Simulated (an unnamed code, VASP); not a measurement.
## One calculation of KTaO3, two programs

```xyz
5
Lattice="3.8886 0.0000 0.0000 0.0000 3.8886 0.0000 0.0000 0.0000 4.1877" Properties=species:S:1:pos:R:3 pbc="T T T"
K     1.9443    1.9443    2.0939
Ta    0.0000    0.0000    0.0000
O     1.9443    0.0000    0.0000
O     0.0000    1.9443    0.0000
O     0.0000    0.0000    2.0939
```

Change from the starting cell: strain -0.025 along x and y, +0.050 along z, atoms carried along.

Alike in both runs: task single point; functional r2SCAN; k mesh 6 × 6 × 6; occupations gaussian, width 0.05 eV; no spin polarisation.

|  | VASP | unnamed code |
| --- | --- | --- |
| version | VASP 6.6.1 | unnamed code |
| potentials or method | VASP PAW PBE potentials, release 64 (K_sv, Ta_sv_GW, O) | scalar-relativistic, plane waves, PAW |
| plane-wave cutoff (eV) | 770 | 500 |
| valence electrons in the cell | 40 | 40 |

|  | VASP | unnamed code | unnamed code less VASP |
| --- | --- | --- | --- |
| gap on the k mesh at the Fermi level (eV) | 2.51 | 2.52 | +0.011 |
| least direct gap on the mesh (eV) | 3.06 | 3.06 | +0.003 |
| pressure (GPa) | 3.0 | 2.8 | -0.24 |
| traceless stress, the component that is largest in VASP (GPa) | -17.66 | -17.42 | +0.240 |

VASP's potentials were made for PBE, not for r2SCAN.

Neither program's run includes spin-orbit coupling.

Cost of the runs:

- unnamed code: 9.4 s of wall time on 1 thread of a virtual AMD Turin (Zen 5), started by `dft run input.yaml --threads 1 --pin off --max-ram 2560MiB --backend cpu --events-out ev --progress --plain --runs-dir out`.

Each run was timed once on a shared host, so it is rough. A run may also have computed things that aren't shown. The unnamed code was a development build. These times show the scale of the cost.
